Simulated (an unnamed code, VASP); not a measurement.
Two plane-wave programs on TaN

```xyz
2
Lattice="0.0000 2.1874 2.1874 2.1874 0.0000 2.1874 2.1874 2.1874 0.0000" Properties=species:S:1:pos:R:3 pbc="T T T"
Ta    0.0000    0.0000    0.0000
N     2.1874    2.1874    2.1874
```

Alike in both runs: functional PBEsol; k mesh 16 × 16 × 16; occupations gaussian, width 0.1 eV; no spin polarisation.

The unnamed code relaxed the structure, and its values are those at the end. VASP's run is a single point on that final structure, the one shown.

|  | VASP | unnamed code |
| --- | --- | --- |
| version | VASP 6.6.1 | unnamed code |
| potentials or method | VASP PAW PBE potentials, release 64 (Ta_sv_GW, N) | scalar-relativistic, plane waves, PAW |
| plane-wave cutoff (eV) | 700 | 420 |
| valence electrons in the cell | 18 | 18 |

```tsv
	VASP	unnamed code	unnamed code less VASP
gap on the k mesh at the Fermi level (eV)	none	none	-
pressure (GPa)	0.2	0.0	-0.25
```

VASP's potentials were made for PBE, not for PBEsol, and the unnamed code warns of the same on its side. A gap of «none» marks a metal or a gap that the smearing closes. With one functional, cell and mesh, what is left measures potentials, basis and numerics.

Neither program's run includes spin-orbit coupling.

Time and hardware:

- unnamed code: 7.8 s of wall time on 2 threads of an AMD EPYC 7R13 (Zen 3), started by `dft run input.yaml --threads 2 --pin off --max-ram 22528MiB --backend cpu --events-out ev --progress --plain --runs-dir out`.

Each time is that of a single run on a host shared with other jobs, which can slow it. The unnamed code's time covers its whole relaxation, of 7 steps. The unnamed code was a development build.
